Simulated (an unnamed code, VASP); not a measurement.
# AgPd2: VASP beside the unnamed code

```xyz
3
Lattice="1.6810 0.9706 5.0772 -1.6810 0.9706 5.0772 0.0000 -1.9411 5.0772" Properties=species:S:1:pos:R:3 pbc="T T T"
Ag    0.0000    0.0000    0.0000
Pd    0.0000    0.0000   11.4237
Pd    0.0000    0.0000    3.8079
```

Alike in both runs: task single point; functional PBE; k mesh 6 × 6 × 6; occupations gaussian, width 0.1 eV; no spin polarisation.

|  | VASP | unnamed code |
| --- | --- | --- |
| version | VASP 6.6.1 | unnamed code |
| potentials or method | VASP PAW PBE potentials, release 64 (Ag, Pd) | scalar-relativistic, plane waves, PAW |
| plane-wave cutoff (eV) | 520 | 420 |
| valence electrons in the cell | 31 | 55 |

VASP gave:

- gap on the k mesh at the Fermi level (eV): none
- rms of the force components (eV/Å): 3.252

What did the unnamed code give for the same quantities?

gap on the k mesh at the Fermi level (eV): none; rms of the force components (eV/Å): 3.303.

Atom by atom the forces differ by 0.050 eV/Å (rms over components). A gap of «none» marks a metal or a gap that the smearing closes. VASP's potentials hold 31 valence electrons a cell and the unnamed code's 55, so a difference there can come from the potentials and not from the codes.

The k mesh is coarse, so the values compare programs but aren't converged.

Time and hardware:

- unnamed code: 1.4 s of wall time on 1 thread of an Intel Xeon 6975P-C (Granite Rapids), started by `dft run input.yaml --threads 1 --pin off --max-ram 2560MiB --backend cpu --events-out ev --progress --plain --runs-dir out`.

Each run was timed once on a shared host, so it is rough. A time includes anything else that the run computed. The unnamed code was a development build. These times show the scale of the cost.
